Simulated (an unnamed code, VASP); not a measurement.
# Zn5O in VASP and in the unnamed code

The input INCAR:

```
PREC     = Accurate       # precision mode
ENCUT    = 520            # plane-wave cutoff, eV
EDIFF    = 1E-7           # SCF threshold, eV
ISMEAR   = 0              # smearing method
SIGMA    = 0.1            # smearing width, eV
LREAL    = F              # projectors in reciprocal space
LASPH    = T              # aspherical terms in the spheres
NELM     = 150            # most SCF steps
ALGO     = Normal         # electronic algorithm
ISIF     = 2              # what is computed and relaxed
LWAVE    = F              # write WAVECAR
LCHARG   = T              # write CHGCAR
ISPIN    = 2              # spin polarisation
MAGMOM   = 0 0 0 0 0 1    # initial moments
LORBIT   = 11             # projections on sites
GGA      = PE             # functional
LELF     = T              # ELF
LVHAR    = T            
NBANDS   = 46             # bands
```

The input KPOINTS:

```
Automatic mesh
0
Gamma
  4 4 4
```

The input POSCAR:

```
Zn5O
1.0
    0.0000000000      3.3788621100      3.3788621100
    3.3788621100      0.0000000000      3.3788621100
    3.3788621100      3.3788621100      0.0000000000
Zn O
5 1
Direct
    0.2500000000      0.2500000000      0.2500000000
    0.1283094900      0.6238968400      0.6238968400
    0.6238968400      0.6238968400      0.6238968400
    0.6238968400      0.6238968400      0.1283094900
    0.6238968400      0.1283094900      0.6238968400
    0.0000000000      0.0000000000      0.0000000000
```

Input for the unnamed code:

```yaml
crystal:
  lattice:
    - [0.0, 3.37886211, 3.37886211]
    - [3.37886211, 0.0, 3.37886211]
    - [3.37886211, 3.37886211, 0.0]
  atoms:
    - { symbol: Zn, position: [0.25, 0.25, 0.25] }
    - { symbol: Zn, position: [0.12830949, 0.62389684, 0.62389684] }
    - { symbol: Zn, position: [0.62389684, 0.62389684, 0.62389684] }
    - { symbol: Zn, position: [0.62389684, 0.62389684, 0.12830949] }
    - { symbol: Zn, position: [0.62389684, 0.12830949, 0.62389684] }
    - { symbol: O, position: [0.0, 0.0, 0.0], spin: 1.0 }
basis:
  ecutwfc: 420
kpoints:
  mp_grid: { grid: [4, 4, 4] }
hamiltonian:
  xc: pbe
scf:
  occupations: { method: gaussian, width: 0.1 }
  lower_state_search: "off"
output:
  forces: true
  stress: true
  eigenvalues: true
  populations: true
magnetization:
  spin_polarized: true
```

Change from the starting cell: species swapped into the DyCu5 type (F-43m, No. 216).

Alike in both runs: task single point; functional PBE; k mesh 4 × 4 × 4; occupations gaussian, width 0.1 eV; collinear spin.

```csv
,VASP,unnamed code
version,VASP 6.6.1,unnamed code
potentials or method,"VASP PAW PBE potentials, release 64 (Zn, O)","scalar-relativistic, plane waves, PAW"
plane-wave cutoff (eV),520,420
valence electrons in the cell,66,66
```

The unnamed code gave:

| Item | Value |
| --- | --- |
| gap on the k mesh at the Fermi level (eV) | none |
| pressure (GPa) | 16.3 |
| rms of the force components (eV/Å) | 0.275 |
| net moment per atom (μB) | 0.24 |
| size of the moment on the site where the two differ most (μB) | 0.66 |

What did VASP give for the same quantities?

gap on the k mesh at the Fermi level (eV): none; pressure (GPa): 16.0; rms of the force components (eV/Å): 0.274; net moment per atom (μB): 0.00; size of the moment on the site where the two differ most (μB): 0.00.

The net moments are unlike, so the other rows may belong to different states. Site moments also hang on the region over which each program counts them. Atom by atom the forces differ by 0.001 eV/Å (rms over components). A gap of «none» marks a metal or a gap that the smearing closes.

The k mesh is coarse, so the values compare programs but aren't converged.

Cost of the runs:

|  | VASP | unnamed code |
| --- | --- | --- |
| wall time | not given | 13 s |
| run on | 1 core | 1 thread |
| processor | Intel Xeon 6975P-C (Granite Rapids) | Intel Xeon at 2.5 GHz (Skylake/Cascade Lake) |
| launch command | `mpirun -np 1 vasp_std > vasp.out` | `dft run input.yaml --threads 1 --pin off --max-ram 2560MiB --backend cpu --events-out ev --progress --plain --runs-dir out` |

Each run was timed once on a host shared with other jobs, which can slow it. A time includes anything else that the run computed. The unnamed code was a development build. These times show the scale of the cost.
